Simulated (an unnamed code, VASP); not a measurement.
**Two plane-wave programs on ZnO**

The input POSCAR:

```
ZnO
1.0
    3.2494000000      0.0000000000      0.0000000000
   -1.6247000000      2.8140629471      0.0000000000
    0.0000000000      0.0000000000      5.2038000000
Zn O
2 2
Direct
    0.3333333333      0.6666666667      0.0000000000
    0.6666666667      0.3333333333      0.5000000000
    0.3333333333      0.6666666667      0.3820000000
    0.6666666667      0.3333333333      0.8820000000
```

INCAR.step1

```
  PREC = Accurate
  ENCUT = 600
  ISMEAR = 0
  SIGMA = 0.02
  LREAL = False
  LASPH = True
  NELM = 80
  GGA = PE
  ALGO = Normal
  EDIFF = 1E-4
  LWAVE = True
  LCHARG = False
```

INCAR.step2

```
  PREC = Accurate
  ENCUT = 600
  EDIFF = 1E-7
  ISMEAR = 0
  SIGMA = 0.02
  LREAL = False
  LASPH = True
  NELM = 80
  ALGO = Normal
  ISIF = 3
  LWAVE = False
  LCHARG = False
  METAGGA = R2SCAN
  LMIXTAU = True
  IBRION = 2
  NSW = 80
  EDIFFG = -0.004
  ISTART = 1
```

Contents of KPOINTS:

```
regular mesh
0
Gamma
  8 8 5
```

Input for the unnamed code:

```yaml
crystal:
  lattice:
    - [3.2494, 0.0, 0.0]
    - [-1.6247, 2.8140629471, 0.0]
    - [0.0, 0.0, 5.2038]
  atoms:
    - { symbol: Zn, position: [0.3333333333, 0.6666666667, 0.0] }
    - { symbol: Zn, position: [0.6666666667, 0.3333333333, 0.5] }
    - { symbol: O, position: [0.3333333333, 0.6666666667, 0.382] }
    - { symbol: O, position: [0.6666666667, 0.3333333333, 0.882] }
scf:
  occupations: { method: gaussian, width: 0.02 }
output:
  forces: true
  stress: true
  write_density: true
  write_potential: true
  elf: true
  volumetric_format: npy
hamiltonian:
  xc: r2scan
kpoints:
  mp_grid: { grid: [8, 8, 5] }
relax:
  f_tol: 0.004
  cell: { stress_tol: 0.05 }
```

Alike in both runs: task relaxation of cell and atoms; functional r2SCAN; k mesh 8 × 8 × 5; occupations gaussian, width 0.02 eV; no spin polarisation.

|  | VASP | unnamed code |
| --- | --- | --- |
| version | VASP 6.6.1 | unnamed code |
| potentials or method | VASP PAW PBE potentials, release 64 (Zn, O) | scalar-relativistic, plane waves, PAW |
| plane-wave cutoff (eV) | 600 | 500 |
| valence electrons in the cell | 36 | 36 |

```tsv
	VASP	unnamed code	unnamed code less VASP
gap on the k mesh at the Fermi level, each at its own relaxed structure (eV)	1.22	1.24	+0.013
relaxed volume (Å³/atom)	11.87	11.81	-0.058
relaxed length of the cell vector where the two differ most in proportion (Å)	5.230	5.211	-0.0186
```

VASP's potentials were made for PBE, not for r2SCAN.

Cost of the runs:

|  | unnamed code | VASP |
| --- | --- | --- |
| wall time | 15 s | not given |
| run on | 4 threads | 1 core |
| processor | Intel Xeon Platinum 8259CL (Skylake/Cascade Lake) | Intel Xeon Platinum 8259CL (Skylake/Cascade Lake) |
| launch command | `dft run input.yaml --threads 4 --pin off --max-ram 8192MiB --backend cpu --events-out ev --progress --plain --runs-dir out` | `mpirun -np 1 vasp_std > vasp.out` |

Each time is that of a single run on a shared host, so it is rough. The unnamed code's time covers its whole relaxation, of 6 steps. The unnamed code was a development build.
